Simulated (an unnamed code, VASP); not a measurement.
**Two plane-wave programs on BaSr2O2**

```
Ba Sr O
1.0
     4.21144    0.00000    0.00000
    -2.10572    3.64721    0.00000
     0.00000    0.00000   10.45517
Ba Sr O
1 2 2
Direct
  0.00000 0.00000 0.00000
  0.33333 0.66667 0.62416
  0.66667 0.33333 0.37584
  0.33333 0.66667 0.38776
  0.66667 0.33333 0.61224
```

Alike in both runs: functional PBE; k mesh 12 × 12 × 4; occupations gaussian, width 0.1 eV; no spin polarisation.

The unnamed code relaxed the structure, and its values are those at the end. VASP's run is a single point on that final structure, the one shown.

|  | VASP | unnamed code |
| --- | --- | --- |
| version | VASP 6.6.1 | unnamed code |
| potentials or method | VASP PAW PBE potentials, release 64 (Ba_sv, Sr_sv, O) | scalar-relativistic, plane waves, PAW |
| plane-wave cutoff (eV) | 520 | 420 |
| valence electrons in the cell | 42 | 42 |

|  | VASP | unnamed code | unnamed code less VASP |
| --- | --- | --- | --- |
| gap on the k mesh at the Fermi level (eV) | none | none | - |
| pressure (GPa) | 0.3 | 0.0 | -0.26 |
| rms of the force components (eV/Å) | 0.020 | 0.001 | -0.0191 |

A gap of «none» marks a metal or a gap that the smearing closes. With one functional, cell and mesh, what is left measures potentials, basis and numerics.

Neither program's run includes spin-orbit coupling.

Cost of the runs:

- unnamed code: 159 s of wall time on 1 thread of an Arm Neoverse V1, started by `dft run input.yaml --threads 1 --pin off --max-ram 2560MiB --backend cpu --events-out ev --progress --plain --runs-dir out`.

Each run was timed once on a host shared with other jobs, which can slow it. The unnamed code's time covers its whole relaxation, of 7 steps. The unnamed code was a development build. These times show the scale of the cost.
